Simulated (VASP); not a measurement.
The system is MnHg.

```xyz
2
Lattice="3.3150 0.0000 0.0000 0.0000 3.3150 0.0000 0.0000 0.0000 3.3150" Properties=species:S:1:pos:R:3 pbc="T T T"
Mn    1.6575    1.6575    1.6575
Hg    0.0000    0.0000    0.0000
```

Base run:

| Quantity | Value |
| --- | --- |
| Program | VASP 6.6.1 |
| Functional | r2SCAN |
| Potentials or basis | VASP PAW PBE potentials, release 64 (Mn_pv, Hg) |
| Cutoff | 550 eV |
| k mesh | 12 × 12 × 12 |
| Occupations | gaussian, width 0.1 eV |
| Spin | no spin polarisation |

Its results: band gap on the k mesh zero (an odd number of electrons rules out a gap without spin polarisation); pressure -18.0 GPa.

**Question.** The run is repeated on the same cell with these changes: functional from r2SCAN to PBE; cutoff from 550 eV to 500 eV. What comes out?

**Answer.** Band gap on the k mesh zero (an odd number of electrons rules out a gap without spin polarisation); pressure -14.5 GPa.

Caveats: the cell stands under tension; spin-orbit coupling is left out, which moves the levels of the heavy elements; the run has no spin polarisation; the PAW data sets were made with another functional, which shifts forces and pressure a little (at least some runs).

Wall-clock times with 2 atoms in the input: PBE single point, 12 s; r2SCAN single point, 1.7 min. They ran on one MPI rank of Intel Xeon 6975P-C (Granite Rapids). Launch command: `mpirun -np 1 vasp_std > vasp.out`. The times give a sense of scale, and aren't a controlled comparison. The hosts were shared, so the times are rough.
